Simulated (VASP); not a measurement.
Write the native input for VASP 6.6.1 that does the following.

| Property | Result |
| --- | --- |
| Task | single point |
| Functional | PBE |
| Potentials or basis | VASP PAW PBE potentials, release 64 (Y_sv, Lu, O) |
| Cutoff | 520 eV |
| k mesh | 12 × 12 × 4 |
| Occupations | gaussian, width 0.1 eV |
| Spin | no spin polarisation |
| Dipole correction | no |
| Further INCAR settings | ALGO = Normal; EDIFF = 1e-07; NBANDS = 51 |

The structure of YLuO lies in POSCAR:

```
YLuO
1.0
    3.5440695345      0.0000000000      0.0000000000
   -1.7720347673      3.0692542497      0.0000000000
    0.0000000000      0.0000000000     11.1569796174
Y Lu O
2 2 2
Direct
    0.6666666667      0.3333333333      0.3801308979
    0.3333333333      0.6666666667      0.6198691021
    0.3333333333      0.6666666667      0.1291046105
    0.6666666667      0.3333333333      0.8708953895
    0.6666666667      0.3333333333      0.0802109025
    0.3333333333      0.6666666667      0.9197890975
```

These files were run (other wordings do the same):

INCAR

```
PREC = Accurate ; ENCUT = 520
EDIFF = 1E-7 ; ISMEAR = 0
SIGMA = 0.1 ; LREAL = False
LASPH = True ; NELM = 60
ALGO = Normal ; ISIF = 2
LWAVE = False ; LCHARG = False
GGA = PE ; NBANDS = 51
```

KPOINTS

```
regular mesh
0
Gamma
  12 12 4
```

Potentials or basis: VASP PAW PBE potentials, release 64 (Y_sv, Lu, O).

Command:

```sh
$ cat potpaw_PBE.64/Y_sv/POTCAR potpaw_PBE.64/Lu/POTCAR potpaw_PBE.64/O/POTCAR > POTCAR
$ mpirun -np 1 vasp_std > vasp.out
```

It gave:

```
Pressure               : 10.3 GPa
Largest force          : 0.123 eV/Å
Band gap on the k mesh : zero (bands 42 and 43 overlap by 0.53 eV)
```

Caveat: the cell stands under pressure; spin-orbit coupling is left out, which moves the levels of the heavy elements.

Run time: 11 min on 1 thread of Intel(R) Xeon(R) Platinum 8259CL CPU @ 2.50GHz (Skylake/Cascade Lake) (shared host), peak memory 0.52 GiB.
